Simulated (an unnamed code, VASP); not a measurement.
## TiSi2: VASP beside the unnamed code

```
Ti Si
1.0
     4.80813    8.27218    0.00000
     4.80813   -8.27218    0.00000
    -4.80813    0.00000   -8.55598
Ti Si
16 32
Direct
  0.25000 0.25000 0.00000
  0.37500 0.12500 0.25000
  0.25000 0.25000 0.50000
  0.37500 0.12500 0.75000
  0.25000 0.75000 0.00000
  0.37500 0.62500 0.25000
  0.25000 0.75000 0.50000
  0.37500 0.62500 0.75000
  0.75000 0.25000 0.00000
  0.87500 0.12500 0.25000
  0.75000 0.25000 0.50000
  0.87500 0.12500 0.75000
  0.75000 0.75000 0.00000
  0.87500 0.62500 0.25000
  0.75000 0.75000 0.50000
  0.87500 0.62500 0.75000
  0.41837 0.08163 0.00000
  0.08163 0.41837 0.00000
  0.04337 0.45663 0.25000
  0.20663 0.29337 0.25000
  0.41837 0.08163 0.50000
  0.08163 0.41837 0.50000
  0.04337 0.45663 0.75000
  0.20663 0.29337 0.75000
  0.41837 0.58163 0.00000
  0.08163 0.91837 0.00000
  0.04337 0.95663 0.25000
  0.20663 0.79337 0.25000
  0.41837 0.58163 0.50000
  0.08163 0.91837 0.50000
  0.04337 0.95663 0.75000
  0.20663 0.79337 0.75000
  0.91837 0.08163 0.00000
  0.58163 0.41837 0.00000
  0.54337 0.45663 0.25000
  0.70663 0.29337 0.25000
  0.91837 0.08163 0.50000
  0.58163 0.41837 0.50000
  0.54337 0.45663 0.75000
  0.70663 0.29337 0.75000
  0.91837 0.58163 0.00000
  0.58163 0.91837 0.00000
  0.54337 0.95663 0.25000
  0.70663 0.79337 0.25000
  0.91837 0.58163 0.50000
  0.58163 0.91837 0.50000
  0.54337 0.95663 0.75000
  0.70663 0.79337 0.75000
```

Alike in both runs: task single point; functional LDA; k mesh 2 × 2 × 2; occupations methfessel-paxton of order 1, width 0.1 eV; no spin polarisation.

|  | VASP | unnamed code |
| --- | --- | --- |
| version | VASP 6.6.1 | unnamed code |
| potentials or method | VASP PAW LDA potentials, release 64 (Ti_sv, Si) | plane-wave PAW DFT |
| plane-wave cutoff (eV) | 500 | 420 |
| valence electrons in the cell | 320 | 320 |

```tsv
	VASP	unnamed code	unnamed code less VASP
pressure (GPa)	-6.9	-7.2	-0.22
rms of the force components (eV/Å)	0.045	0.046	+0.0011
```

The unnamed code warns that its potentials were made for another functional, while VASP's fit it. LDA's correlation is that of Perdew and Zunger in VASP and of Perdew and Wang (1992) in the unnamed code.

The k mesh is coarse, so the values compare programs but aren't converged.

Time and hardware:

- unnamed code: 2.1 s of wall time on 8 threads of an AMD EPYC 9R45 (Zen 5), started by `dft run input.yaml --threads 8 --pin off --max-ram 18841MiB --backend cpu --events-out ev --progress --plain --runs-dir out`.

Each time is that of a single run on a shared host, so it is rough. A run may also have computed things that aren't shown. The unnamed code was a development build.
